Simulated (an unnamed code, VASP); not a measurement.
TiO2 in VASP and in the unnamed code

```
CELL_PARAMETERS angstrom
4.58468 0.00000 0.00000
0.00000 4.58468 0.00000
0.00000 0.00000 2.95192
ATOMIC_POSITIONS crystal
Ti 0.00000 0.00000 0.00000
Ti 0.50000 0.50000 0.50000
O 0.30429 0.30429 0.00000
O 0.69571 0.69571 0.00000
O 0.19571 0.80429 0.50000
O 0.80429 0.19571 0.50000
```

Alike in both runs: functional r2SCAN; dispersion rVV10; k mesh 6 × 6 × 10; occupations gaussian, width 0.02 eV; no spin polarisation.

The unnamed code relaxed the structure, and its values are those at the end. VASP's run is a single point on that final structure, the one shown.

|  | VASP | unnamed code |
| --- | --- | --- |
| version | VASP 6.6.1 | unnamed code |
| potentials or method | VASP PAW PBE potentials, release 64 (Ti_sv, O) | scalar-relativistic, plane waves, PAW |
| plane-wave cutoff (eV) | 660 | 500 |
| valence electrons in the cell | 48 | 48 |

|  | VASP | unnamed code | unnamed code less VASP |
| --- | --- | --- | --- |
| gap on the k mesh at the Fermi level (eV) | 2.23 | 2.22 | -0.004 |
| least direct gap on the mesh (eV) | 2.23 | 2.22 | -0.004 |
| pressure (GPa) | 0.9 | 0.0 | -0.91 |
| rms of the force components (eV/Å) | 0.011 | 0.001 | -0.0107 |

VASP's potentials were made for PBE, not for r2SCAN.

Run times:

|  | VASP | unnamed code |
| --- | --- | --- |
| wall time | not given | 32 s |
| run on | 1 core | 2 threads |
| processor | virtual AMD Turin | Intel Xeon Platinum 8488C (Sapphire Rapids) |
| launch command | `mpirun -np 1 vasp_std > vasp.out` | `dft run input.yaml --threads 2 --pin off --max-ram 5120MiB --backend cpu --events-out ev --progress --plain --runs-dir out` |

Each run was timed once on a shared host, so it is rough. The unnamed code's time covers its whole relaxation, of 4 steps. The unnamed code was a development build. These times show the scale of the cost.
